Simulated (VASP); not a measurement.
# AlPt (P2_13) in VASP: a series of runs

Runs on AlPt. Level: PBEsol. Tasks: single point, relaxation of cell and atoms.

Program: VASP 6.6.1. These are calculated values, not measurements. Logs are shortened: lines on timing, memory, paths and dates and some standing lists are left out, and cuts for length are marked.

### 1 The cell of the first run

It takes space group P2_13 (No. 198, cubic). The conventional cell has a = 4.879 Å, b = 4.879 Å, c = 4.879 Å, α = 90.00°, β = 90.00°, γ = 90.00°. Al (site symmetry 3) has 7 Pt at 2.60 to 2.62 Å and 6 Al at 3.02 Å within 3.4 Å. Within 3.4 Å of Pt (site symmetry 3) lie 7 Al at 2.60 to 2.62 Å and 6 Pt at 3.01 Å.

### 2 Single point, PBEsol

File INCAR:

```
SYSTEM = AlPt
PREC = Accurate ; ENCUT = 500
EDIFF = 1E-6 ; ISMEAR = 0
SIGMA = 0.1 ; LREAL = .FALSE.
LASPH = .TRUE. ; NELM = 120
ALGO = Normal ; ISIF = 2
LWAVE = .FALSE. ; LCHARG = .FALSE.
GGA = PS ; NBANDS = 36
GGA_COMPAT = .FALSE.
```

File KPOINTS:

```
Automatic mesh
0
G
  8 8 8
  0 0 0
```

File POSCAR:

```
AlPt
1.0
    4.8789320700      0.0000000000      0.0000000000
    0.0000000000      4.8789320700      0.0000000000
    0.0000000000      0.0000000000      4.8789320700
Al Pt
4 4
Direct
    0.8440746030      0.8440746030      0.8440746030
    0.6559253970      0.1559253970      0.3440746030
    0.3440746030      0.6559253970      0.1559253970
    0.1559253970      0.3440746030      0.6559253970
    0.1539980078      0.1539980078      0.1539980078
    0.3460019922      0.8460019922      0.6539980078
    0.6539980078      0.3460019922      0.8460019922
    0.8460019922      0.6539980078      0.3460019922
```

Potentials or basis: VASP PAW PBE potentials, release 64 (Al, Pt).

The run is started by

```bash
> cat potpaw_PBE.64/Al/POTCAR potpaw_PBE.64/Pt/POTCAR > POTCAR
> mpirun -np 1 vasp_std > vasp.out
```

OUTCAR:

```text
SYSTEM = AlPt
   PREC = Accurate
   ENCUT = 500
   EDIFF = 1E-6
   ISMEAR = 0
   LREAL = .FALSE.
   LASPH = .TRUE.
   NELM = 120
   ISIF = 2
   GGA = PS

 ion  position               nearest neighbor table
   1  0.844  0.844  0.844-   6 2.60   7 2.60   8 2.60   6 2.62   7 2.62   8 2.62   5 2.62   3 3.02
                             4 3.02   2 3.02   2 3.02   4 3.02   3 3.02
   2  0.656  0.156  0.344-   5 2.60   7 2.60   8 2.60   7 2.62   8 2.62   5 2.62   6 2.62   1 3.02
                             1 3.02   3 3.02   3 3.02   4 3.02   4 3.02
   3  0.344  0.656  0.156-   5 2.60   6 2.60   8 2.60   8 2.62   6 2.62   5 2.62   7 2.62   1 3.02
                             4 3.02   2 3.02   2 3.02   4 3.02   1 3.02
   4  0.156  0.344  0.656-   5 2.60   6 2.60   7 2.60   6 2.62   5 2.62   7 2.62   8 2.62   1 3.02
                             3 3.02   2 3.02   1 3.02   2 3.02   3 3.02
   5  0.154  0.154  0.154-   2 2.60   3 2.60   4 2.60   2 2.62   3 2.62   4 2.62   1 2.62   6 3.01
                             7 3.01   8 3.01   6 3.01   8 3.01   7 3.01
   6  0.346  0.846  0.654-   1 2.60   3 2.60   4 2.60   3 2.62   4 2.62   1 2.62   2 2.62   8 3.01
                             5 3.01   5 3.01   7 3.01   7 3.01   8 3.01
   7  0.654  0.346  0.846-   1 2.60   2 2.60   4 2.60   4 2.62   2 2.62   1 2.62   3 2.62   8 3.01
                             5 3.01   8 3.01   6 3.01   6 3.01   5 3.01
   8  0.846  0.654  0.346-   1 2.60   2 2.60   3 2.60   2 2.62   1 2.62   3 2.62   4 2.62   7 3.01
                             5 3.01   7 3.01   5 3.01   6 3.01   6 3.01

  LATTYP: Found a simple cubic cell.
 ALAT       =     4.8789320700

  Lattice vectors:

 A1 = (   4.8789320700,   0.0000000000,   0.0000000000)
 A2 = (   0.0000000000,   4.8789320700,   0.0000000000)
 A3 = (   0.0000000000,   0.0000000000,   4.8789320700)

Analysis of symmetry for initial positions (statically):
=====================================================================
 Subroutine PRICEL returns:
 Original cell was already a primitive cell.

 Routine SETGRP: Setting up the symmetry group for a
 simple cubic supercell.

 Subroutine GETGRP returns: Found 12 space group operations
 (whereof  3 operations were pure point group operations)
 out of a pool of 48 trial point group operations.

The static configuration has the point symmetry C_3 .
 The point group associated with its full space group is T   .

Analysis of symmetry for dynamics (positions and initial velocities):
=====================================================================
 Subroutine PRICEL returns:
 Original cell was already a primitive cell.

 Routine SETGRP: Setting up the symmetry group for a
 simple cubic supercell.

 Subroutine GETGRP returns: Found 12 space group operations
[... 126 lines left out ...]
   PSTRESS=    0.0 pullay stress
   NELECT =      52.0000    total number of electrons
   NUPDOWN=      -1.0000    fix difference up-down
   EMIN   =  10.00;   EMAX   =-10.00  energy-range for DOS
   EFERMI =   0.00;   METHOD = LEGACY
   ISMEAR =     0;   SIGMA  =   0.10  broadening in eV -4-tet -1-fermi 0-gaus
   EFERMI_NEDOS =   21; number of points for ismear=-14 and -15
   IALGO  =     38    algorithm
   IMIX   =      4    mixing-type and parameters
     AMIX     =   0.40;   BMIX     =  1.00
     AMIX_MAG =   1.60;   BMIX_MAG =  1.00
  volume/ion in A,a.u.               =      14.52        97.97
  Fermi-wavevector in a.u.,A,eV,Ry     =   1.252423  2.366737 21.341614  1.568564
  Thomas-Fermi vector in A             =   2.386324
   LORBIT       =      0    0 simple, 1 ext, 2 COOP (PROOUT), +10 PAW based schemes
   GGA     = PS    functional components
   LHFCALC =     F    Hartree Fock is set to
   AEXX    =    0.0000 exact exchange contribution
   IVDW    =     0    specifies the selected vdW correction
   LEPSILON=     F    determine dielectric tensor
   LRPA    =     F    only Hartree local field effects (RPA)
 non-spin polarized calculation
 Gauss-broadening in eV      SIGMA  =   0.10
  energy-cutoff  :      500.00
  volume of cell :      116.14
 maximum number of plane-waves:      3016
   NGX = 17   NGY = 17   NGZ = 17

 number of electron      51.9999989 magnetization

 Free energy of the ion-electron system (eV)
  ---------------------------------------------------
  ext. energy  EPLUGINS =         0.00000000
  ---------------------------------------------------
  free energy    TOTEN  =       -52.64881781 eV

  energy without entropy =      -52.64014817  energy(sigma->0) =      -52.64448299

 E-fermi :  10.3720     XC(G=0): -12.2702

 val. band max:       10.3567456051   @ k =   0.3750   0.3750   0.0000
 cond. band min:      10.3821207244   @ k =   0.5000   0.3750   0.3750
 fundamental gap:      0.0253751193
 Fermi energy:        10.3720051612

 k-point     1 :       0.0000    0.0000    0.0000
  band No.  band energies     occupation
      1      -0.8345      2.00000
      2       3.4870      2.00000
      3       3.4870      2.00000
      4       3.4870      2.00000
      5       4.9327      2.00000
      6       4.9327      2.00000
[... 925 lines left out ...]
     35      16.0263      0.00000
     36      17.1503      0.00000

 [... further k-points ...]

------------------------ aborting loop because EDIFF is reached ----------------------------------------

  FORCE on cell =-STRESS in cart. coord.  units (eV):
  Direction    XX          YY          ZZ          XY          YZ          ZX
  --------------------------------------------------------------------------------------
  -------------------------------------------------------------------------------------
  Total       -0.9921358     -0.9921358     -0.9921358      0.0000000     -0.0000000      0.0000000
  in kB      -13.6869724    -13.6869724    -13.6869724      0.0000000     -0.0000000      0.0000000
  external PRESSURE =     -13.6869724 kB  Pullay stress =       0.0000000 kB

 VOLUME and BASIS-vectors are now :
 -----------------------------------------------------------------------------
  energy-cutoff  :      500.00
  volume of cell :      116.14
      direct lattice vectors                 reciprocal lattice vectors
     4.878932070  0.000000000  0.000000000     0.204962886  0.000000000  0.000000000
     0.000000000  4.878932070  0.000000000     0.000000000  0.204962886  0.000000000
     0.000000000  0.000000000  4.878932070     0.000000000  0.000000000  0.204962886

 POSITION                                       TOTAL-FORCE (eV/Angst)
 -----------------------------------------------------------------------------------
      4.11818      4.11818      4.11818         0.000936      0.000936      0.000936
      3.20022      0.76075      1.67872        -0.000936     -0.000936      0.000936
      1.67872      3.20022      0.76075         0.000936     -0.000936     -0.000936
      0.76075      1.67872      3.20022        -0.000936      0.000936     -0.000936
      0.75135      0.75135      0.75135         0.003284      0.003284      0.003284
      1.68812      4.12759      3.19081        -0.003284     -0.003284      0.003284
      3.19081      1.68812      4.12759         0.003284     -0.003284     -0.003284
      4.12759      3.19081      1.68812        -0.003284      0.003284     -0.003284
 -----------------------------------------------------------------------------------
    total drift:                                0.000000      0.000000      0.000000

  FREE ENERGIE OF THE ION-ELECTRON SYSTEM (eV)
  ---------------------------------------------------
  free  energy   TOTEN  =       -52.6488178060 eV

  energy  without entropy=      -52.6401481675  energy(sigma->0) =      -52.64448299
```

OSZICAR:

```text
N       E                     dE             d eps       ncg     rms          rms(c)
DAV:   1     0.231428087330E+03    0.23143E+03   -0.23490E+04  3240   0.128E+03
DAV:   2    -0.442421551719E+02   -0.27567E+03   -0.26002E+03  3580   0.254E+02
DAV:   3    -0.554061169412E+02   -0.11164E+02   -0.10923E+02  4020   0.458E+01
DAV:   4    -0.555341340688E+02   -0.12802E+00   -0.12782E+00  3664   0.522E+00
DAV:   5    -0.555354560039E+02   -0.13219E-02   -0.13218E-02  3704   0.589E-01    0.214E+01
DAV:   6    -0.529714057826E+02    0.25641E+01   -0.11279E+01  3456   0.197E+01    0.697E+00
DAV:   7    -0.527385931615E+02    0.23281E+00   -0.53140E-01  3448   0.433E+00    0.417E+00
DAV:   8    -0.526507454873E+02    0.87848E-01   -0.69472E-02  3696   0.139E+00    0.761E-01
DAV:   9    -0.526488816156E+02    0.18639E-02   -0.44112E-03  3880   0.366E-01    0.285E-01
DAV:  10    -0.526488320486E+02    0.49567E-04   -0.70139E-04  3580   0.157E-01    0.399E-02
DAV:  11    -0.526488196912E+02    0.12357E-04   -0.36500E-05  3616   0.379E-02    0.156E-02
DAV:  12    -0.526488182219E+02    0.14693E-05   -0.21258E-06  2524   0.768E-03    0.511E-03
DAV:  13    -0.526488178060E+02    0.41590E-06   -0.62757E-07  1860   0.439E-03
   1 F= -.52648818E+02 E0= -.52644483E+02  d E =-.866964E-02
```

Run time: 2.4 min. Hardware: 1 thread of Intel Xeon (Emerald Rapids), shared host; peak memory 0.29 GiB.

What came out:

- Free energy: -52.6488 eV
- Pressure: -1.4 GPa
- Largest force: 0.006 eV/Å
- Band gap on the k mesh: zero (bands 26 and 27 overlap by 1.15 eV)

Forces in eV/Å, atoms in the order of the input:
```
Al   0.001  0.001  0.001
Al  -0.001 -0.001  0.001
Al   0.001 -0.001 -0.001
Al  -0.001  0.001 -0.001
Pt   0.003  0.003  0.003
Pt  -0.003 -0.003  0.003
Pt   0.003 -0.003 -0.003
Pt  -0.003  0.003 -0.003
```

Caveat: the PAW data sets were made with another functional, which shifts forces and pressure a little; spin-orbit coupling is left out, which moves the levels of the heavy elements.

### 3 Single point, PBEsol (15.29 Å³/atom)

This run uses another cell than the first one, of 15.29 Å³/atom.

File INCAR:

```
SYSTEM = AlPt
  ALGO = Fast
  EDIFF = 1E-7
  ENCUT = 520
  GGA = PS
  ISIF = 2
  ISMEAR = 0
  LASPH = .True.
  LCHARG = .True.
  LELF = .True.
  LREAL = .False.
  LVHAR = .True.
  LWAVE = .False.
  NBANDS = 36
  NELM = 80
  PREC = Accurate
  SIGMA = 0.1
```

File KPOINTS:

```
k-points
0
Gamma
  8 8 8
  0 0 0
```

File POSCAR:

```
AlPt
1.0
    4.9639895205      0.0000000000      0.0000000000
    0.0000000000      4.9639895205      0.0000000000
    0.0000000000      0.0000000000      4.9639895205
Al Pt
4 4
Direct
    0.8434867351      0.8434867351      0.8434867351
    0.6565132649      0.1565132649      0.3434867351
    0.3434867351      0.6565132649      0.1565132649
    0.1565132649      0.3434867351      0.6565132649
    0.1540768092      0.1540768092      0.1540768092
    0.3459231908      0.8459231908      0.6540768092
    0.6540768092      0.3459231908      0.8459231908
    0.8459231908      0.6540768092      0.3459231908
```

Potentials or basis: VASP PAW PBE potentials, release 64 (Al, Pt).

The run is started by

```bash
> cat potpaw_PBE.64/Al/POTCAR potpaw_PBE.64/Pt/POTCAR > POTCAR
> mpirun -np 1 vasp_std > vasp.out
```

Run time: 3.3 min. Hardware: 1 thread of AMD EPYC 7R13 (Zen 3), shared host; peak memory 0.3 GiB.

Results (log left out):

```yaml
Free_energy: -52.4160 eV
Pressure: -10.4 GPa
Largest_force: 0.009 eV/Å
Band_gap_on_the_k_mesh: zero (bands 26 and 27 overlap by 1.16 eV)
```

Forces in eV/Å, atoms in the order of the input:
```
Al  -0.005 -0.005 -0.005
Al   0.005  0.005 -0.005
Al  -0.005  0.005  0.005
Al   0.005 -0.005  0.005
Pt   0.001  0.001  0.001
Pt  -0.001 -0.001  0.001
Pt   0.001 -0.001 -0.001
Pt  -0.001  0.001 -0.001
```

Levels at points of the mesh, in eV from the Fermi level:
| k point | band 22 | band 23 | band 24 | band 25 | band 26 | band 27 | band 28 | band 29 | band 30 | band 31 |
| --- | --- | --- | --- | --- | --- | --- | --- | --- | --- | --- |
| (0.00, 0.00, 0.00) | -1.64 | -1.64 | -1.64 | -0.21 | -0.21 | -0.21 | 4.00 | 4.00 | 4.00 | 4.22 |
| (0.50, 0.00, 0.00) | -2.18 | -1.42 | -1.42 | -0.64 | -0.64 | 1.13 | 1.13 | 2.50 | 2.50 | 4.35 |
| (0.50, 0.50, 0.00) | -2.25 | -2.06 | -2.06 | 0.38 | 0.38 | 1.23 | 1.23 | 2.61 | 2.61 | 3.01 |
| (0.50, 0.50, 0.50) | -2.34 | -2.34 | -2.34 | -0.78 | -0.78 | -0.78 | -0.78 | 6.30 | 6.30 | 6.30 |

Caveat: the cell stands under tension; the PAW data sets were made with another functional, which shifts forces and pressure a little; spin-orbit coupling is left out, which moves the levels of the heavy elements.

### 4 Single point, PBEsol (15.87 Å³/atom)

This run uses another cell than the first one, of 15.87 Å³/atom.

File INCAR:

```
SYSTEM = AlPt
PREC     = Accurate       ! precision mode
ENCUT    = 520            ! plane-wave cutoff, eV
EDIFF    = 1E-6           ! SCF threshold, eV
ISMEAR   = 0              ! smearing method
SIGMA    = 0.1            ! smearing width, eV
LREAL    = .False.        ! projectors in reciprocal space
LASPH    = .True.         ! aspherical terms in the spheres
NELM     = 80             ! most SCF steps
ALGO     = Fast           ! electronic algorithm
ISIF     = 2              ! what is computed and relaxed
LWAVE    = .False.        ! write WAVECAR
LCHARG   = .False.        ! write CHGCAR
GGA      = PS             ! functional
NBANDS   = 36             ! bands
```

File KPOINTS:

```
Automatic mesh
0
Gamma
  8 8 8
  0 0 0
```

File POSCAR:

```
AlPt
1.0
    5.0256602924      0.0000000000      0.0000000000
    0.0000000000      5.0256602924      0.0000000000
    0.0000000000      0.0000000000      5.0256602924
Al Pt
4 4
Direct
    0.8428770602      0.8428770602      0.8428770602
    0.6571229398      0.1571229398      0.3428770602
    0.3428770602      0.6571229398      0.1571229398
    0.1571229398      0.3428770602      0.6571229398
    0.1542024548      0.1542024548      0.1542024548
    0.3457975452      0.8457975452      0.6542024548
    0.6542024548      0.3457975452      0.8457975452
    0.8457975452      0.6542024548      0.3457975452
```

The run is started by

```bash
> cat potpaw_PBE.64/Al/POTCAR potpaw_PBE.64/Pt/POTCAR > POTCAR
> mpirun -np 1 vasp_std > vasp.out
```

Wall time 3.1 min (1 thread of AMD EPYC 7R13 (Zen 3), shared host); peak memory 0.3 GiB.

It converged, with:

```yaml
Free_energy: -52.0433 eV
Pressure: -15.4 GPa
Largest_force: 0.011 eV/Å
Band_gap_on_the_k_mesh: zero (bands 26 and 27 overlap by 1.16 eV)
```

Forces on the atoms (eV/Å):
```
Al  -0.006 -0.006 -0.006
Al   0.006  0.006 -0.006
Al  -0.006  0.006  0.006
Al   0.006 -0.006  0.006
Pt   0.001  0.001  0.001
Pt  -0.001 -0.001  0.001
Pt   0.001 -0.001 -0.001
Pt  -0.001  0.001 -0.001
```

Levels at points of the mesh, in eV from the Fermi level:
```
           k point  band 23  band 24  band 25  band 26  band 27  band 28  band 29  band 30
(0.00, 0.00, 0.00)    -1.58    -1.58    -0.23    -0.23    -0.23     3.84     3.84     3.84
(0.50, 0.00, 0.00)    -1.37    -1.37    -0.61    -0.61     1.06     1.06     2.34     2.34
(0.50, 0.50, 0.00)    -1.99    -1.99     0.38     0.38     1.16     1.16     2.47     2.47
(0.50, 0.50, 0.50)    -2.25    -2.25    -0.78    -0.78    -0.78    -0.78     6.14     6.14
```

Caveat: the cell stands under tension; the PAW data sets were made with another functional, which shifts forces and pressure a little; spin-orbit coupling is left out, which moves the levels of the heavy elements.

### 5 Relaxation of cell and atoms, PBEsol

File INCAR:

```
SYSTEM = AlPt
PREC = Accurate
ENCUT = 600
EDIFF = 1E-6
ISMEAR = 0
SIGMA = 0.1
LREAL = .FALSE.
LASPH = .TRUE.
NELM = 60
ALGO = Fast
ISIF = 3
LWAVE = .FALSE.
LCHARG = .FALSE.
GGA = PS
IBRION = 2
NSW = 100
EDIFFG = -0.005
```

File KPOINTS:

```
regular mesh
0
G
  8 8 8
  0 0 0
```

File POSCAR:

```
AlPt
1.0
    4.8789320700      0.0000000000      0.0000000000
    0.0000000000      4.8789320700      0.0000000000
    0.0000000000      0.0000000000      4.8789320700
Al Pt
4 4
Direct
    0.8440321000      0.8440321000      0.8440321000
    0.6559679000      0.1559679000      0.3440321000
    0.3440321000      0.6559679000      0.1559679000
    0.1559679000      0.3440321000      0.6559679000
    0.1550630600      0.1550630600      0.1550630600
    0.3449369400      0.8449369400      0.6550630600
    0.6550630600      0.3449369400      0.8449369400
    0.8449369400      0.6550630600      0.3449369400
```

The run is started by

```bash
> cat potpaw_PBE.64/Al/POTCAR potpaw_PBE.64/Pt/POTCAR > POTCAR
> mpirun -np 1 vasp_std > vasp.out
```

It took 8.8 min on 1 thread of AMD EPYC 7R13 (Zen 3), shared host; peak memory 0.32 GiB.

The run converged. Its results:

```
Free energy                           : -52.6511 eV
Relaxed volume                        : 14.42 Å³/atom
Relaxed cell                          : a = 4.868 Å, b = 4.868 Å, c = 4.868 Å, α = 90.00°, β = 90.00°, γ = 90.00°
Space group after relaxing (to 0.1 Å) : P2_13 (No. 198)
Energy gained by relaxing             : 0.5 meV/atom
Ionic steps                           : 6
Pressure after relaxing               : 0.0 GPa
Band gap on the k mesh                : zero (bands 26 and 27 overlap by 1.15 eV)
```

Forces on the atoms (eV/Å):
```
Al   0.001  0.001  0.001
Al  -0.001 -0.001  0.001
Al   0.001 -0.001 -0.001
Al  -0.001  0.001 -0.001
Pt   0.001  0.001  0.001
Pt  -0.001 -0.001  0.001
Pt   0.001 -0.001 -0.001
Pt  -0.001  0.001 -0.001
```

Step by step:
```
step  energy change (eV)  largest force (eV/Å)  pressure (GPa)  volume (Å³)
   1              0.0000                0.0555           -1.24       116.14
   2              0.0033                0.0386            2.03       114.26
   3             -0.0034                0.0489            0.04       115.35
   4             -0.0038                0.0299            0.04       115.35
   5             -0.0039                0.0195            0.03       115.36
   6             -0.0041                0.0023            0.02       115.37
```

Final structure:
```xyz
8
Lattice="4.8681 0.0000 0.0000 0.0000 4.8681 0.0000 0.0000 0.0000 4.8681" Properties=species:S:1:pos:R:3 pbc="T T T"
Al    4.1094    4.1094    4.1094
Al    3.1927    0.7586    1.6754
Al    1.6754    3.1927    0.7586
Al    0.7586    1.6754    3.1927
Pt    0.7502    0.7502    0.7502
Pt    1.6839    4.1179    3.1842
Pt    3.1842    1.6839    4.1179
Pt    4.1179    3.1842    1.6839
```

Levels at points of the mesh, in eV from the Fermi level:
```csv
k point,band 22,band 23,band 24,band 25,band 26,band 27,band 28,band 29,band 30,band 31
"(0.00, 0.00, 0.00)",-1.74,-1.74,-1.74,-0.20,-0.20,-0.20,4.24,4.24,4.24,4.42
"(0.50, 0.00, 0.00)",-2.33,-1.49,-1.49,-0.69,-0.69,1.25,1.25,2.75,2.75,4.50
"(0.50, 0.50, 0.00)",-2.40,-2.19,-2.19,0.36,0.36,1.32,1.32,2.81,2.81,3.26
"(0.50, 0.50, 0.50)",-2.49,-2.49,-2.49,-0.79,-0.79,-0.79,-0.79,6.54,6.54,6.54
```

Caveat: the PAW data sets were made with another functional, which shifts forces and pressure a little; spin-orbit coupling is left out, which moves the levels of the heavy elements.

### 6 Summary

| task | cell | cutoff (eV) | gap on the mesh (eV) | pressure (GPa) | largest force (eV/Å) |
| --- | --- | --- | --- | --- | --- |
| single point | a = 4.879 Å, 8 atoms, atomic positions A | 500 | none | -1.4 | 0.01 |
| single point | a = 4.964 Å, 8 atoms, atomic positions B | 520 | none | -10.4 | 0.01 |
| single point | a = 5.026 Å, 8 atoms, atomic positions C | 520 | none | -15.4 | 0.01 |
| relaxation of cell and atoms | relaxed from a = 4.879 Å, 8 atoms, atomic positions D | 600 | none | 0.0 | - |

Alike in all rows: level PBEsol; potentials or basis VASP PAW PBE potentials, release 64 (Al, Pt); no spin polarisation; k mesh 8 × 8 × 8; smearing gaussian 0.1 eV.

Caveats: the PAW data sets were made with another functional, which shifts forces and pressure a little; spin-orbit coupling is left out, which moves the levels of the heavy elements; the cell stands under tension (at least some runs).

Total energies depend on the potentials used, so only differences within one code and one set of settings carry meaning.

The gap in the log of VASP goes by the Fermi energy; the results here count the filled bands.